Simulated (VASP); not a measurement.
# Pt (Fm-3m) in VASP: further runs

The runs below take Pt through single point, relaxation of cell and atoms, with PBEsol.

Program: VASP 6.6.1. These are calculated values, not measurements. Logs are shortened: lines on timing, memory, paths and dates and some standing lists are left out, and cuts for length are marked.

## Step 1: The cell of the first run

Symmetry: Fm-3m, No. 225, cubic system. Conventional cell: a = 3.908 Å, b = 3.908 Å, c = 3.908 Å, α = 90.00°, β = 90.00°, γ = 90.00°. Within 3.6 Å of Pt (site symmetry m-3m) lie 12 Pt at 2.76 Å.

## Step 2: Single point, PBEsol (14.92 Å³/atom)

Contents of INCAR:

```
ALGO = Normal
EDIFF = 1E-6
ENCUT = 500
GGA = PS
GGA_COMPAT = False
ISIF = 2
ISMEAR = -1
LASPH = True
LCHARG = True
LELF = True
LREAL = False
LVHAR = True
LWAVE = False
NBANDS = 11
NELM = 120
PREC = Accurate
SIGMA = 0.1
```

Contents of KPOINTS:

```
k-points
0
Gamma
  17 17 17
```

Contents of POSCAR:

```
Pt
1.0
    0.0000000000      1.9539303582      1.9539303582
    1.9539303582      0.0000000000      1.9539303582
    1.9539303582      1.9539303582      0.0000000000
Pt
1
Direct
    0.0000000000      0.0000000000      0.0000000000
```

Potentials or basis: VASP PAW PBE potentials, release 64 (Pt).

Started as:

```
cat potpaw_PBE.64/Pt/POTCAR > POTCAR
mpirun -np 1 vasp_std > vasp.out
```

OUTCAR:

```text
EDIFF = 1E-6
   ENCUT = 500
   GGA = PS
   ISIF = 2
   ISMEAR = -1
   LASPH = True
   LREAL = False
   NELM = 120
   PREC = Accurate

 ion  position               nearest neighbor table
   1  0.000  0.000  0.000-

  LATTYP: Found a face centered cubic cell.
 ALAT       =     3.9078607164

  Lattice vectors:

 A1 = (   0.0000000000,   1.9539303582,   1.9539303582)
 A2 = (   1.9539303582,   0.0000000000,   1.9539303582)
 A3 = (   1.9539303582,   1.9539303582,   0.0000000000)

Analysis of symmetry for initial positions (statically):
=====================================================================
 Subroutine PRICEL returns:
 Original cell was already a primitive cell.

 Routine SETGRP: Setting up the symmetry group for a
 face centered cubic supercell.

 Subroutine GETGRP returns: Found 48 space group operations
 (whereof 48 operations were pure point group operations)
 out of a pool of 48 trial point group operations.

The static configuration has the point symmetry O_h .

Analysis of symmetry for dynamics (positions and initial velocities):
=====================================================================
 Subroutine PRICEL returns:
 Original cell was already a primitive cell.

 Routine SETGRP: Setting up the symmetry group for a
 face centered cubic supercell.

 Subroutine GETGRP returns: Found 48 space group operations
 (whereof 48 operations were pure point group operations)
 out of a pool of 48 trial point group operations.

The dynamic configuration has the point symmetry O_h .

 Subroutine INISYM returns: Found 48 space group operations
 (whereof 48 operations are pure point group operations),
 and found     1 'primitive' translations

----------------------------------------------------------------------------------------

                                     Primitive cell

  volume of cell :      14.9196

  direct lattice vectors                    reciprocal lattice vectors
     0.000000000  1.953930358  1.953930358    -0.255894484  0.255894484  0.255894484
     1.953930358  0.000000000  1.953930358     0.255894484 -0.255894484  0.255894484
     1.953930358  1.953930358  0.000000000     0.255894484  0.255894484 -0.255894484

  length of vectors
     2.763274812  2.763274812  2.763274812     0.443222247  0.443222247  0.443222247

  position of ions in fractional coordinates (direct lattice)
     0.000000000  0.000000000  0.000000000

  ion indices of the primitive-cell ions
   primitive index   ion index
                 1           1
[... 77 lines left out ...]
   NFREE  =      0    steps in history (QN), initial steepest desc. (CG)
   ISIF   =      2    stress and relaxation
   ISYM   =      2    0-nonsym 1-usesym 2-fastsym
   POTIM  = 0.5000    time-step for ionic-motion
   TEBEG  =    0.0;   TEEND  =   0.0 temperature during run
   PSTRESS=    0.0 pullay stress
   NELECT =      10.0000    total number of electrons
   NUPDOWN=      -1.0000    fix difference up-down
   EMIN   =  10.00;   EMAX   =-10.00  energy-range for DOS
   EFERMI =   0.00;   METHOD = LEGACY
   ISMEAR =    -1;   SIGMA  =   0.10  broadening in eV -4-tet -1-fermi 0-gaus
   EFERMI_NEDOS =   21; number of points for ismear=-14 and -15
   IALGO  =     38    algorithm
   IMIX   =      4    mixing-type and parameters
     AMIX     =   0.40;   BMIX     =  1.00
     AMIX_MAG =   1.60;   BMIX_MAG =  1.00
  volume/ion in A,a.u.               =      14.92       100.68
  Fermi-wavevector in a.u.,A,eV,Ry     =   1.432702  2.707413 27.927780  2.052634
  Thomas-Fermi vector in A             =   2.552300
   LORBIT       =      0    0 simple, 1 ext, 2 COOP (PROOUT), +10 PAW based schemes
   GGA     = PS    functional components
   LHFCALC =     F    Hartree Fock is set to
   AEXX    =    0.0000 exact exchange contribution
   IVDW    =     0    specifies the selected vdW correction
   LEPSILON=     F    determine dielectric tensor
   LRPA    =     F    only Hartree local field effects (RPA)
 non-spin polarized calculation
  energy-cutoff  :      500.00
  volume of cell :       14.92
 maximum number of plane-waves:       388
   NGX =  9   NGY =  9   NGZ =  9

 number of electron      10.0000000 magnetization

 Free energy of the ion-electron system (eV)
  ---------------------------------------------------
  ext. energy  EPLUGINS =         0.00000000
  ---------------------------------------------------
  free energy    TOTEN  =        -6.99344918 eV

  energy without entropy =       -6.94190330  energy(sigma->0) =       -6.96767624

 E-fermi :  11.3192     XC(G=0): -13.6915

 val. band max:       11.3185694470   @ k =  -0.3529   0.4118   0.0588
 cond. band min:      11.3217078508   @ k =   0.4706   0.0000   0.0000
 fundamental gap:      0.0031384038
 Fermi energy:        11.3192138637

 k-point     1 :       0.0000    0.0000    0.0000
  band No.  band energies     occupation
      1       0.8865      2.00000
      2       7.4358      2.00000
      3       7.4358      2.00000
      4       7.4358      2.00000
      5       9.6533      2.00000
      6       9.6533      2.00000
      7      25.8983      0.00000
      8      30.9165      0.00000
      9      30.9165      0.00000
     10      30.9165      0.00000
     11      36.2533      0.00000
[... 309 lines left out ...]
 k-point    24 :      -0.1176    0.0588    0.0000
  band No.  band energies     occupation
      1       1.7437      2.00000
      2       7.0614      2.00000
      3       7.7415      2.00000
      4       7.7721      2.00000
      5       9.3186      2.00000
      6       9.7314      2.00000
      7      27.1406      0.00000
      8      28.0743      0.00000
      9      31.2929      0.00000
     10      32.7059      0.00000
     11      36.7647      0.00000

 [... further k-points ...]

------------------------ aborting loop because EDIFF is reached ----------------------------------------

  FORCE on cell =-STRESS in cart. coord.  units (eV):
  Direction    XX          YY          ZZ          XY          YZ          ZX
  --------------------------------------------------------------------------------------
  -------------------------------------------------------------------------------------
  Total        0.2087980      0.2087980      0.2087980      0.0000000      0.0000000     -0.0000000
  in kB       22.4222791     22.4222791     22.4222791      0.0000000      0.0000000     -0.0000000
  external PRESSURE =      22.4222791 kB  Pullay stress =       0.0000000 kB

 VOLUME and BASIS-vectors are now :
 -----------------------------------------------------------------------------
  energy-cutoff  :      500.00
  volume of cell :       14.92
      direct lattice vectors                 reciprocal lattice vectors
     0.000000000  1.953930358  1.953930358    -0.255894484  0.255894484  0.255894484
     1.953930358  0.000000000  1.953930358     0.255894484 -0.255894484  0.255894484
     1.953930358  1.953930358  0.000000000     0.255894484  0.255894484 -0.255894484

 POSITION                                       TOTAL-FORCE (eV/Angst)
 -----------------------------------------------------------------------------------
      0.00000      0.00000      0.00000         0.000000      0.000000     -0.000000
 -----------------------------------------------------------------------------------
    total drift:                                0.000000     -0.000000     -0.000000

  FREE ENERGIE OF THE ION-ELECTRON SYSTEM (eV)
  ---------------------------------------------------
  free  energy   TOTEN  =        -6.9934491826 eV

  energy  without entropy=       -6.9419033048  energy(sigma->0) =       -6.96767624
```

OSZICAR:

```text
N       E                     dE             d eps       ncg     rms          rms(c)
DAV:   1     0.374153967275E+02    0.37415E+02   -0.52082E+03  3750   0.811E+02
DAV:   2    -0.686008803920E+01   -0.44275E+02   -0.42569E+02  4196   0.173E+02
DAV:   3    -0.744006237035E+01   -0.57997E+00   -0.57594E+00  4255   0.188E+01
DAV:   4    -0.744229184845E+01   -0.22295E-02   -0.22293E-02  4220   0.138E+00
DAV:   5    -0.744230924415E+01   -0.17396E-04   -0.17397E-04  4245   0.112E-01    0.138E+01
DAV:   6    -0.704388660319E+01    0.39842E+00   -0.89784E-01  3930   0.752E+00    0.706E+00
DAV:   7    -0.699783296104E+01    0.46054E-01   -0.16438E-01  4218   0.310E+00    0.258E+00
DAV:   8    -0.699372616673E+01    0.41068E-02   -0.70163E-03  3972   0.765E-01    0.662E-01
DAV:   9    -0.699344444634E+01    0.28172E-03   -0.22361E-04  4071   0.137E-01    0.317E-02
DAV:  10    -0.699344893697E+01   -0.44906E-05   -0.41366E-06  4542   0.143E-02    0.543E-03
DAV:  11    -0.699344918260E+01   -0.24563E-06   -0.49508E-08  2214   0.208E-03
   1 F= -.69934492E+01 E0= -.69676762E+01  d E =-.515459E-01
```

stdout:

```text
POSCAR found type information on POSCAR Pt
 POSCAR found :  1 types and       1 ions
 scaLAPACK will be used
 -----------------------------------------------------------------------------
|                                                                             |
|                                                                             |
|     You enforced a specific xc type in the INCAR file but a different       |
|     I HOPE YOU KNOW WHAT YOU ARE DOING!                                     |
|                                                                             |
 -----------------------------------------------------------------------------

 LDA part: xc-table for (Slater+PW92), standard interpolation
 POSCAR, INCAR and KPOINTS ok, starting setup
 FFT: planning ... GRIDC
 FFT: planning ... GRID_SOFT
 FFT: planning ... GRID
 WAVECAR not read
 entering main loop
```

It took 14 s on 1 thread of Intel Xeon 8481C, shared host; peak memory 0.15 GiB.

What came out:

| Property | Result |
| --- | --- |
| Free energy | -6.9934 eV |
| Pressure | 2.2 GPa |
| Band gap on the k mesh | zero (bands 5 and 6 overlap by 2.22 eV) |

Levels at points of the mesh, in eV from the Fermi level:
```tsv
k point	band 2	band 3	band 4	band 5	band 6	band 7	band 8	band 9
(0.00, 0.00, 0.00)	-3.88	-3.88	-3.88	-1.67	-1.67	14.58	19.60	19.60
```

Caveat: the PAW data sets were made with another functional, which shifts forces and pressure a little; spin-orbit coupling is left out, which moves the levels of the heavy elements.

## Step 3: Relaxation of cell and atoms, PBEsol

This run uses another cell than the first one, of 15.05 Å³/atom.

Contents of INCAR:

```
PREC = Accurate
ENCUT = 500
EDIFF = 1E-7
ISMEAR = -1
SIGMA = 0.1
LREAL = False
LASPH = True
NELM = 120
ALGO = Normal
ISIF = 3
LWAVE = False
LCHARG = False
GGA = PS
IBRION = 2
NSW = 60
EDIFFG = -0.005
GGA_COMPAT = False
NELMIN = 4
```

Contents of KPOINTS:

```
Automatic mesh
0
Gamma
  17 17 17
```

Contents of POSCAR:

```
Pt
1.0
    0.0000000000      1.9596931354      1.9596931354
    1.9596931354      0.0000000000      1.9596931354
    1.9596931354      1.9596931354      0.0000000000
Pt
1
Direct
    0.0000000000      0.0000000000      0.0000000000
```

Potentials or basis: VASP PAW PBE potentials, release 64 (Pt).

Started as:

```
cat potpaw_PBE.64/Pt/POTCAR > POTCAR
mpirun -np 1 vasp_std > vasp.out
```

Wall time 27 s (1 thread of Intel Xeon 8481C, shared host); peak memory 0.15 GiB.

Results (log left out):

| Quantity | Value |
| --- | --- |
| Free energy | -6.9943 eV |
| Relaxed volume | 15.03 Å³/atom |
| Relaxed cell | a = 2.770 Å, b = 2.770 Å, c = 2.770 Å, α = 60.00°, β = 60.00°, γ = 60.00° |
| Space group after relaxing (to 0.1 Å) | Fm-3m (No. 225) |
| Energy gained by relaxing | 0.0 meV/atom |
| Ionic steps | 3 |
| Pressure after relaxing | 0.0 GPa |
| Band gap on the k mesh | zero (bands 5 and 6 overlap by 2.19 eV) |

Final structure:
```yaml
crystal:
  lattice:
    - [0.00000, 1.95889, 1.95889]
    - [1.95889, 0.00000, 1.95889]
    - [1.95889, 1.95889, 0.00000]
  atoms:
    - { symbol: Pt, position: [0.00000, 0.00000, 0.00000] }
```

Levels at points of the mesh, in eV from the Fermi level:
```
           k point  band 1  band 2  band 3  band 4  band 5  band 6  band 7  band 8  band 9
(0.00, 0.00, 0.00)  -10.35   -3.84   -3.84   -3.84   -1.65   -1.65   14.60   19.58   19.58
```

Caveat: the PAW data sets were made with another functional, which shifts forces and pressure a little; spin-orbit coupling is left out, which moves the levels of the heavy elements.

## Step 4: Single point, PBEsol

This run uses another cell than the first one, of 15.06 Å³/atom.

Contents of INCAR:

```
SYSTEM = Pt
ALGO = Normal
EDIFF = 1E-6
ENCUT = 500
GGA = PS
GGA_COMPAT = .FALSE.
ISIF = 2
ISMEAR = -1
LASPH = .TRUE.
LCHARG = .FALSE.
LREAL = .FALSE.
LWAVE = .FALSE.
NBANDS = 11
NELM = 120
PREC = Accurate
SIGMA = 0.1
```

Contents of KPOINTS:

```
k-points
0
G
  17 17 17
  0 0 0
```

Contents of POSCAR:

```
Pt
1.0
    0.0000000000      1.9598275681      1.9598275681
    1.9598275681      0.0000000000      1.9598275681
    1.9598275681      1.9598275681      0.0000000000
Pt
1
Direct
    0.0000000000      0.0000000000      0.0000000000
```

Started as:

```
cat potpaw_PBE.64/Pt/POTCAR > POTCAR
mpirun -np 1 vasp_std > vasp.out
```

Wall time 12 s (1 thread of Intel Xeon 8481C, shared host); peak memory 0.14 GiB.

The run converged. Its results:

* Free energy: -6.9943 eV
* Pressure: -0.4 GPa
* Band gap on the k mesh: zero (bands 5 and 6 overlap by 2.19 eV)

Levels at points of the mesh, in eV from the Fermi level:
```csv
k point,band 2,band 3,band 4,band 5,band 6,band 7,band 8,band 9
"(0.00, 0.00, 0.00)",-3.83,-3.83,-3.83,-1.64,-1.64,14.61,19.57,19.57
```

Caveat: the PAW data sets were made with another functional, which shifts forces and pressure a little; spin-orbit coupling is left out, which moves the levels of the heavy elements.

## Step 5: The runs side by side

| task | cell | gap on the mesh (eV) | pressure (GPa) |
| --- | --- | --- | --- |
| single point | a = 2.763 Å, angles 60.0°, 1 atom | none | 2.2 |
| relaxation of cell and atoms | relaxed from a = 2.771 Å, angles 60.0°, 1 atom | none | 0.0 |
| single point | a = 2.772 Å, angles 60.0°, 1 atom | none | -0.4 |

Alike in all rows: level PBEsol; potentials or basis VASP PAW PBE potentials, release 64 (Pt); no spin polarisation; k mesh 17 × 17 × 17; cutoff (eV) 500; smearing fermi-dirac 0.1 eV.

Caveats: the PAW data sets were made with another functional, which shifts forces and pressure a little; spin-orbit coupling is left out, which moves the levels of the heavy elements.

Total energies depend on the potentials used, so only differences within one code and one set of settings carry meaning.
